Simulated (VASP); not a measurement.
# SiC (P6_3mc) in VASP: settings compared

SiC is run at these levels: r2SCAN, PBE; tasks: G0W0 quasiparticle levels.

Program: VASP 6.6.1. These are calculated values, not measurements. Logs are shortened: lines on timing, memory, paths and dates and some standing lists are left out, and cuts for length are marked.

### 1 The cell of the first run

The structure is hexagonal, space group P6_3mc (No. 186). Conventional cell: a = 3.075 Å, b = 3.075 Å, c = 5.048 Å, α = 90.00°, β = 90.00°, γ = 120.00°. Si (site symmetry 3m) has 4 C at 1.88 to 1.90 Å within 2.5 Å. Within 2.5 Å of C (site symmetry 3m) lie 4 Si at 1.88 to 1.90 Å.

### 2 G0W0 quasiparticle levels, r2SCAN

File POSCAR:

```
SiC
1.0
    3.0753564100      0.0000000000      0.0000000000
   -1.5376782050      2.6633367767      0.0000000000
    0.0000000000      0.0000000000      5.0481087359
Si C
2 2
Direct
    0.3333333333      0.6666666667      0.4995917744
    0.6666666667      0.3333333333      0.9995917744
    0.3333333333      0.6666666667      0.8754082256
    0.6666666667      0.3333333333      0.3754082256
```

File INCAR.step1:

```
SYSTEM = SiC
PREC = Accurate
ENCUT = 500
EDIFF = 1E-8
ISMEAR = 0
SIGMA = 0.01
LREAL = .FALSE.
LASPH = .TRUE.
NELM = 100
ALGO = Normal
LWAVE = .TRUE.
LCHARG = .FALSE.
METAGGA = R2SCAN
LMIXTAU = .TRUE.
```

File INCAR.step2:

```
SYSTEM = SiC
PREC = Accurate
ENCUT = 500
EDIFF = 1E-8
ISMEAR = 0
SIGMA = 0.01
LREAL = .FALSE.
LASPH = .TRUE.
NELM = 1
ALGO = Exact
LWAVE = .TRUE.
LCHARG = .FALSE.
METAGGA = R2SCAN
LMIXTAU = .TRUE.
NBANDS = 163
LOPTICS = .TRUE.
ISTART = 1
```

File INCAR.step3:

```
SYSTEM = SiC
PREC = Accurate
ENCUT = 500
EDIFF = 1E-8
ISMEAR = 0
SIGMA = 0.01
LREAL = .FALSE.
LASPH = .TRUE.
ALGO = EVGW0
LWAVE = .FALSE.
LCHARG = .FALSE.
METAGGA = R2SCAN
LMIXTAU = .TRUE.
NELMGW = 1
NBANDS = 163
ENCUTGW = 140.0
NOMEGA = 96
PRECFOCK = Fast
ISTART = 1
NBANDSGW = 16
OMEGAMAX = 20
```

File KPOINTS:

```
regular mesh
0
G
  6 6 4
  0 0 0
```

Potentials or basis: VASP PAW PBE potentials, release 64 (Si_GW, C_GW).

Launch:

```sh
$ cat potpaw_PBE.64/Si_GW/POTCAR potpaw_PBE.64/C_GW/POTCAR > POTCAR
$ cp INCAR.step1 INCAR
$ mpirun -np 1 vasp_std > vasp.out
$ cp INCAR.step2 INCAR
$ mpirun -np 1 vasp_std > vasp.out
$ cp INCAR.step3 INCAR
$ mpirun -np 1 vasp_std > vasp.out
```

OUTCAR:

```text
SYSTEM = SiC
   PREC = Accurate
   ENCUT = 500
   EDIFF = 1E-8
   ISMEAR = 0
   LREAL = .FALSE.
   LASPH = .TRUE.
   METAGGA = R2SCAN
   NELMGW = 1
   ENCUTGW = 140.0
   PRECFOCK = Fast
   ISTART = 1

 ion  position               nearest neighbor table
   1  0.333  0.667  0.500-   4 1.88   4 1.88   4 1.88   3 1.90   2 3.09   2 3.09   2 3.09   2 3.09
                             2 3.09   2 3.09
   2  0.667  0.333  1.000-   3 1.88   3 1.88   3 1.88   4 1.90   1 3.09   1 3.09   1 3.09   1 3.09
                             1 3.09   1 3.09
   3  0.333  0.667  0.875-   2 1.88   2 1.88   2 1.88   1 1.90
   4  0.667  0.333  0.375-   1 1.88   1 1.88   1 1.88   2 1.90

  LATTYP: Found a hexagonal cell.
 ALAT       =     3.0753564100
 C/A-ratio  =     1.6414711217

  Lattice vectors:

 A1 = (   3.0753564100,   0.0000000000,   0.0000000000)
 A2 = (  -1.5376782050,   2.6633367767,   0.0000000000)
 A3 = (   0.0000000000,   0.0000000000,   5.0481087359)

Analysis of symmetry for initial positions (statically):
=====================================================================
 Subroutine PRICEL returns:
 Original cell was already a primitive cell.

 Routine SETGRP: Setting up the symmetry group for a
 hexagonal supercell.

 Subroutine GETGRP returns: Found 12 space group operations
 (whereof  6 operations were pure point group operations)
 out of a pool of 24 trial point group operations.

The static configuration has the point symmetry C_3v.
 The point group associated with its full space group is C_6v.

Analysis of symmetry for dynamics (positions and initial velocities):
=====================================================================
 Subroutine PRICEL returns:
 Original cell was already a primitive cell.

 Routine SETGRP: Setting up the symmetry group for a
 hexagonal supercell.

 Subroutine GETGRP returns: Found 12 space group operations
 (whereof  6 operations were pure point group operations)
 out of a pool of 24 trial point group operations.

The dynamic configuration has the point symmetry C_3v.
 The point group associated with its full space group is C_6v.

 Subroutine INISYM returns: Found 12 space group operations
 (whereof  6 operations are pure point group operations),
 and found     1 'primitive' translations

----------------------------------------------------------------------------------------

                                     Primitive cell

  volume of cell :      41.3476

  direct lattice vectors                    reciprocal lattice vectors
     3.075356410  0.000000000  0.000000000     0.325165563  0.187734426  0.000000000
    -1.537678205  2.663336777  0.000000000     0.000000000  0.375468851  0.000000000
     0.000000000  0.000000000  5.048108736     0.000000000  0.000000000  0.198093990

  length of vectors
     3.075356410  3.075356410  5.048108736     0.375468851  0.375468851  0.198093990

  position of ions in fractional coordinates (direct lattice)
     0.333333333  0.666666667  0.499591774
     0.666666667  0.333333333  0.999591774
     0.333333333  0.666666667  0.875408226
     0.666666667  0.333333333  0.375408226

  ion indices of the primitive-cell ions
   primitive index   ion index
                 1           1
                 2           2
                 3           3
                 4           4

----------------------------------------------------------------------------------------

 KPOINTS: regular mesh

Automatic generation of k-mesh.
 Grid dimensions read from file:
 generate k-points for:    6    6    4

 Generating k-lattice:

  Cartesian coordinates                     Fractional coordinates (reciprocal lattice)
     0.054194261  0.031289071  0.000000000     0.166666667  0.000000000  0.000000000
     0.000000000  0.062578142  0.000000000     0.000000000  0.166666667  0.000000000
     0.000000000  0.000000000  0.049523497     0.000000000  0.000000000  0.250000000

  Length of vectors
     0.062578142  0.062578142  0.049523497

  Shift w.r.t. Gamma in fractional coordinates (k-lattice)
     0.000000000  0.000000000  0.000000000

 Subroutine IBZKPT returns following result:
 ===========================================

 Found     21 irreducible k-points:

 Following reciprocal coordinates:
            Coordinates               Weight
  0.000000  0.000000  0.000000      1.000000
  0.166667 -0.000000  0.000000      6.000000
  0.333333  0.000000  0.000000      6.000000
  0.500000 -0.000000  0.000000      3.000000
  0.166667  0.166667  0.000000      6.000000
  0.333333  0.166667  0.000000     12.000000
[... 13 lines left out ...]
  0.333333  0.166667  0.500000     12.000000
  0.333333  0.333333  0.500000      2.000000
   k-points           NKPTS =     21   k-points in BZ     NKDIM =    144   number of bands    NBANDS=    163
   number of dos      NEDOS =    301   number of ions     NIONS =      4
   total plane-waves  NPLWV =  23040
   dimension x,y,z NGX =    24 NGY =   24 NGZ =   40
   dimension x,y,z NGXF=    48 NGYF=   48 NGZF=   80
   ions per type =               2   2
   NGX,Y,Z   is equivalent  to a cutoff of  12.97, 12.97, 13.17 a.u.
   NGXF,Y,Z  is equivalent  to a cutoff of  25.95, 25.95, 26.35 a.u.
 SYSTEM =  SiC
   PREC   = accura    normal or accurate (medium, high low for compatibility)
   ISTART =      1    job   : 0-new  1-cont  2-samecut
   ICHARG =      0    charge: 1-file 2-atom 10-const
   ISPIN  =      1    spin polarized calculation?
   LNONCOLLINEAR =      F non collinear calculations
   LSORBIT =      F    spin-orbit coupling
   LASPH  =      T    aspherical Exc in radial PAW
   ENCUT  =  500.0 eV  36.75 Ry    6.06 a.u.   5.61  5.61  9.20*2*pi/ulx,y,z
   NELM   =     60;   NELMIN=  2; NELMDL=  0     # of ELM steps
   EDIFF  = 0.1E-07   stopping-criterion for ELM
   LREAL  =      F    real-space projection
   EDIFFG = 0.1E-06   stopping-criterion for IOM
   NSW    =      0    number of steps for IOM
   IBRION =     -1    ionic relax: 0-MD 1-quasi-New 2-CG
   NFREE  =      0    steps in history (QN), initial steepest desc. (CG)
   ISIF   =      0    stress and relaxation
   ISYM   =      3    0-nonsym 1-usesym 2-fastsym
   POTIM  = 0.5000    time-step for ionic-motion
   TEBEG  =    0.0;   TEEND  =   0.0 temperature during run
   PSTRESS=    0.0 pullay stress
   NELECT =      16.0000    total number of electrons
   NUPDOWN=      -1.0000    fix difference up-down
   EMIN   =  10.00;   EMAX   =-10.00  energy-range for DOS
   EFERMI =   0.00;   METHOD = LEGACY
   ISMEAR =     0;   SIGMA  =   0.01  broadening in eV -4-tet -1-fermi 0-gaus
   EFERMI_NEDOS =   21; number of points for ismear=-14 and -15
   IALGO  =     38    algorithm
   IMIX   =      4    mixing-type and parameters
     AMIX     =   0.40;   BMIX     =  1.00
     AMIX_MAG =   1.60;   BMIX_MAG =  1.00
  volume/ion in A,a.u.               =      10.34        69.76
  Fermi-wavevector in a.u.,A,eV,Ry     =   1.192975  2.254396 19.363673  1.423190
  Thomas-Fermi vector in A             =   2.329001
   LORBIT       =      0    0 simple, 1 ext, 2 COOP (PROOUT), +10 PAW based schemes
   METAGGA = R2SCAN    functional components
   LHFCALC =     T    Hartree Fock is set to
   PRECFOCK=fast      Normal, Fast or Accurate (Low or Medium for compatibility)
   ENCUT4O =  -1.0   cutoff for four orbital integrals eV
   NKREDX  =     1    reduce k-point grid by
   NKREDY  =     1    reduce k-point grid by
   NKREDZ  =     1    reduce k-point grid by
   AEXX    =    1.0000 exact exchange contribution
   HFSCREEN=    0.0000 screening length (either q_TF or 0.3 A-1)
   HFSCREENC=   0.0000 screening length for correlation (either q_TF or 0.3 A-1)
   ENCUTFOCK=  -1.0 apply spherical cutoff to Coloumb kernel
   IVDW    =     0    specifies the selected vdW correction
   LEPSILON=     F    determine dielectric tensor
   LRPA    =     F    only Hartree local field effects (RPA)
   LRPAFORCE           =     F    calculate RPA forces
   ENCUTGW             = 140.0    cutoff for response function in eV
   ENCUTGWSOFT         = 112.0    soft cutoff for Coulomb kernel in GW response function in eV
   ENCUTLF             =  -1.0    cutoff for local field effects
   NELMGW              =     1    number of iterations in solving QP/BSE equation
   NELMHF              =     1    number of iterations in the inner HF iteration
   NKREDLFX            =     1    NKREDLFY  =   1   NKREDLFZ  =   1
 non-spin polarized calculation
 Gauss-broadening in eV      SIGMA  =   0.01
  energy-cutoff  :      500.00
  volume of cell :       41.35
 maximum number of plane-waves:      1099
 NGX is ok and might be reduce to    24
   NGX = 11   NGY = 11   NGZ = 19
 maximum number of plane-waves:       162
 NGX is ok and might be reduce to    14

 QP shifts <psi_nk| G(iteration)W_0 |psi_nk>: iteration 1
 for sc-GW calculations column KS-energies equals QP-energies in previous step
 and V_xc(KS)=  KS-energies - (<T + V_ion + V_H > + <T+V_H+V_ion>^1  + <V_x>^1)

 k-point   1 :       0.0000    0.0000    0.0000
  band No.  KS-energies  QP-energies   sigma(KS)   V_xc(KS)     V^pw_x(r,r')   Z            occupation Imag(sigma)

      1      -8.5563      -8.9788     -14.3669     -13.7813     -21.8385       0.7215       2.0000       1.2766
      2      -4.9302      -5.2415     -15.1739     -14.7582     -21.8465       0.7488       2.0000       0.8474
      3      -1.1929      -1.8431     -13.3824     -12.5087     -17.9326       0.7442       2.0000       0.2902
      4       6.4171       5.8916     -15.2743     -14.6128     -17.5318       0.7943       2.0000       0.0326
      5       6.4171       5.8916     -15.2743     -14.6128     -17.5318       0.7943       2.0000       0.0326
      6       7.6910       7.2521     -15.5272     -14.9789     -17.3988       0.8004       2.0000       0.0276
[... 8 lines left out ...]
     15      17.3729      17.7473     -10.7523     -11.2252      -5.3882       0.7919       0.0000      -0.0843
     16      19.8286      20.2348     -10.1019     -10.6078      -4.8078       0.8031       0.0000      -0.1344

 k-point   2 :       0.1667   -0.0000    0.0000
  band No.  KS-energies  QP-energies   sigma(KS)   V_xc(KS)     V^pw_x(r,r')   Z            occupation Imag(sigma)

      1      -8.0604      -8.4724     -14.4051     -13.8357     -21.7514       0.7237       2.0000       1.2150
      2      -4.5192      -4.8197     -15.2656     -14.8623     -21.8323       0.7452       2.0000       0.7818
      3      -0.7416      -1.3908     -13.4630     -12.5925     -17.8524       0.7458       2.0000       0.2522
      4       4.1841       3.5645     -14.5375     -13.7430     -17.2846       0.7798       2.0000       0.0473
      5       5.7013       5.1389     -14.9764     -14.2651     -17.3775       0.7906       2.0000       0.0356
      6       6.1499       5.6382     -15.3039     -14.6562     -17.6143       0.7901       2.0000       0.0347
[... 8 lines left out ...]
     15      18.0425      18.2734     -10.6701     -10.9605      -5.3195       0.7953       0.0000      -0.0939
     16      18.3892      18.6785     -10.6762     -11.0429      -5.0981       0.7889       0.0000      -0.1187
[... 348 lines left out ...]
      5       3.5570       2.9091     -14.1206     -13.2857     -16.9664       0.7760       2.0000       0.0533
      6       3.5570       2.9091     -14.1206     -13.2857     -16.9664       0.7760       2.0000       0.0533
[... 8 lines left out ...]
     15      20.3769      20.6423     -11.5637     -11.9082      -5.3660       0.7703       0.0000      -0.1881
     16      20.3769      20.6423     -11.5637     -11.9082      -5.3660       0.7703       0.0000      -0.1881

 k-point  21 :       0.3333    0.3333    0.5000
  band No.  KS-energies  QP-energies   sigma(KS)   V_xc(KS)     V^pw_x(r,r')   Z            occupation Imag(sigma)

      1      -3.7040      -3.9590     -15.5951     -15.2493     -21.9994       0.7375       2.0000       0.6648
      2      -3.7040      -3.9590     -15.5951     -15.2493     -21.9994       0.7375       2.0000       0.6648
      3      -0.1954      -0.8447     -13.8425     -12.9654     -18.0884       0.7402       2.0000       0.2056
      4      -0.1954      -0.8447     -13.8425     -12.9654     -18.0884       0.7402       2.0000       0.2056
      5       1.9755       1.2852     -13.5307     -12.6239     -16.8158       0.7612       2.0000       0.0837
      6       1.9755       1.2852     -13.5307     -12.6239     -16.8158       0.7612       2.0000       0.0837
[... 8 lines left out ...]
     15      20.1920      20.3341     -10.3652     -10.5438      -4.7782       0.7959       0.0000      -0.1538
     16      20.1920      20.3341     -10.3652     -10.5438      -4.7782       0.7959       0.0000      -0.1538
```

Run time: 16 min. Hardware: 1 thread of AMD EPYC 9R45 (Zen 5), shared host; peak memory 0.76 GiB.

Results:

| Item | Value |
| --- | --- |
| Quasiparticle gap | 3.19 eV |
| Least direct quasiparticle gap | 5.15 eV |
| Band gap of the starting levels on the mesh | 2.66 eV |
| Least direct gap of the starting levels on the mesh | 4.48 eV |

Caveat: the k points lie up to 0.39 Å⁻¹ apart; bands, screening cutoff and mesh are small and nothing is extrapolated, so the quasiparticle values aren't converged.

### 3 G0W0 quasiparticle levels, PBE

POSCAR is that of step 2.

File INCAR.step1:

```
ALGO     = Normal         # electronic algorithm
EDIFF    = 1E-8           # SCF threshold, eV
ENCUT    = 500            # plane-wave cutoff, eV
GGA      = PE             # functional
ISMEAR   = 0              # smearing method
LASPH    = True           # aspherical terms in the spheres
LCHARG   = False          # write CHGCAR
LREAL    = False          # projectors in reciprocal space
LWAVE    = True           # write WAVECAR
NELM     = 60             # most SCF steps
PREC     = Accurate       # precision mode
SIGMA    = 0.01           # smearing width, eV
```

File INCAR.step2:

```
ALGO     = Exact          # electronic algorithm
EDIFF    = 1E-8           # SCF threshold, eV
ENCUT    = 500            # plane-wave cutoff, eV
GGA      = PE             # functional
ISMEAR   = 0              # smearing method
ISTART   = 1            
LASPH    = True           # aspherical terms in the spheres
LCHARG   = False          # write CHGCAR
LOPTICS  = True           # frequency-dependent dielectric function
LREAL    = False          # projectors in reciprocal space
LWAVE    = True           # write WAVECAR
NBANDS   = 293            # bands
NELM     = 1              # most SCF steps
PREC     = Accurate       # precision mode
SIGMA    = 0.01           # smearing width, eV
```

File INCAR.step3:

```
ALGO     = EVGW0          # electronic algorithm
EDIFF    = 1E-8           # SCF threshold, eV
ENCUT    = 500            # plane-wave cutoff, eV
ENCUTGW  = 200            # cutoff of the response function
GGA      = PE             # functional
ISMEAR   = 0              # smearing method
ISTART   = 1            
LASPH    = True           # aspherical terms in the spheres
LCHARG   = False          # write CHGCAR
LREAL    = False          # projectors in reciprocal space
LWAVE    = False          # write WAVECAR
NBANDS   = 293            # bands
NBANDSGW = 16           
NELMGW   = 1            
NOMEGA   = 96             # frequency points
OMEGAMAX = 20           
PREC     = Accurate       # precision mode
PRECFOCK = Fast         
SIGMA    = 0.01           # smearing width, eV
```

File KPOINTS:

```
k-points
0
Gamma
  6 6 4
```

Potentials or basis: VASP PAW PBE potentials, release 64 (Si_GW, C_GW).

Launch:

```sh
$ cat potpaw_PBE.64/Si_GW/POTCAR potpaw_PBE.64/C_GW/POTCAR > POTCAR
$ cp INCAR.step1 INCAR
$ mpirun -np 1 vasp_std > vasp.out
$ cp INCAR.step2 INCAR
$ mpirun -np 1 vasp_std > vasp.out
$ cp INCAR.step3 INCAR
$ mpirun -np 1 vasp_std > vasp.out
```

OUTCAR:

```text
EDIFF = 1E-8
   ENCUT = 500
   ENCUTGW = 200
   GGA = PE
   ISMEAR = 0
   ISTART = 1
   LASPH = True
   LREAL = False
   NELMGW = 1
   PREC = Accurate
   PRECFOCK = Fast

 ion  position               nearest neighbor table
   1  0.333  0.667  0.500-   4 1.88   4 1.88   4 1.88   3 1.90   2 3.09   2 3.09   2 3.09   2 3.09
                             2 3.09   2 3.09
   2  0.667  0.333  1.000-   3 1.88   3 1.88   3 1.88   4 1.90   1 3.09   1 3.09   1 3.09   1 3.09
                             1 3.09   1 3.09
   3  0.333  0.667  0.875-   2 1.88   2 1.88   2 1.88   1 1.90
   4  0.667  0.333  0.375-   1 1.88   1 1.88   1 1.88   2 1.90

  LATTYP: Found a hexagonal cell.
[... 181 lines left out ...]
   NELMHF              =     1    number of iterations in the inner HF iteration
   NKREDLFX            =     1    NKREDLFY  =   1   NKREDLFZ  =   1
 non-spin polarized calculation
 Gauss-broadening in eV      SIGMA  =   0.01
  energy-cutoff  :      500.00
  volume of cell :       41.35
 maximum number of plane-waves:      1099
 NGX is ok and might be reduce to    24
   NGX = 11   NGY = 11   NGZ = 19
 maximum number of plane-waves:       276

 QP shifts <psi_nk| G(iteration)W_0 |psi_nk>: iteration 1
 for sc-GW calculations column KS-energies equals QP-energies in previous step
 and V_xc(KS)=  KS-energies - (<T + V_ion + V_H > + <T+V_H+V_ion>^1  + <V_x>^1)

 k-point   1 :       0.0000    0.0000    0.0000
  band No.  KS-energies  QP-energies   sigma(KS)   V_xc(KS)     V^pw_x(r,r')   Z            occupation Imag(sigma)

      1      -7.6490      -8.7405     -14.3029     -12.7527     -21.7213       0.7041       2.0000       1.2762
      2      -4.0830      -5.1236     -15.1985     -13.7858     -21.7064       0.7366       2.0000       0.8326
      3      -0.7782      -1.7605     -13.3844     -12.0437     -17.9053       0.7327       2.0000       0.3125
      4       6.6114       5.7891     -15.4267     -14.3750     -17.4579       0.7819       2.0000       0.0292
      5       6.6114       5.7891     -15.4267     -14.3750     -17.4579       0.7819       2.0000       0.0292
      6       7.8160       7.1068     -15.7082     -14.8073     -17.3237       0.7873       2.0000       0.0252
[... 395 lines left out ...]
      2      -2.8545      -3.8531     -15.6648     -14.2904     -21.8711       0.7266       2.0000       0.6495
      3       0.1738      -0.7874     -13.8676     -12.5540     -18.0612       0.7317       2.0000       0.2268
      4       0.1738      -0.7874     -13.8676     -12.5540     -18.0612       0.7317       2.0000       0.2268
      5       2.2839       1.3098     -13.5314     -12.2298     -16.7259       0.7484       2.0000       0.0882
      6       2.2839       1.3098     -13.5314     -12.2298     -16.7259       0.7484       2.0000       0.0882
[... 8 lines left out ...]
     15      19.5790      19.9734     -10.6405     -11.1423      -4.7655       0.7859       0.0000      -0.1681
     16      19.5790      19.9734     -10.6405     -11.1423      -4.7655       0.7859       0.0000      -0.1681
```

Run time: 24 min. Hardware: 1 thread of Intel Xeon Platinum 8559C (Emerald Rapids), shared host; peak memory 1.4 GiB.

Results:

```
Quasiparticle gap                                   : 3.14 eV
Least direct quasiparticle gap                      : 5.02 eV
Band gap of the starting levels on the mesh         : 2.27 eV
Least direct gap of the starting levels on the mesh : 3.97 eV
```

Caveat: the k points lie up to 0.39 Å⁻¹ apart; bands, screening cutoff and mesh are small and nothing is extrapolated, so the quasiparticle values aren't converged.
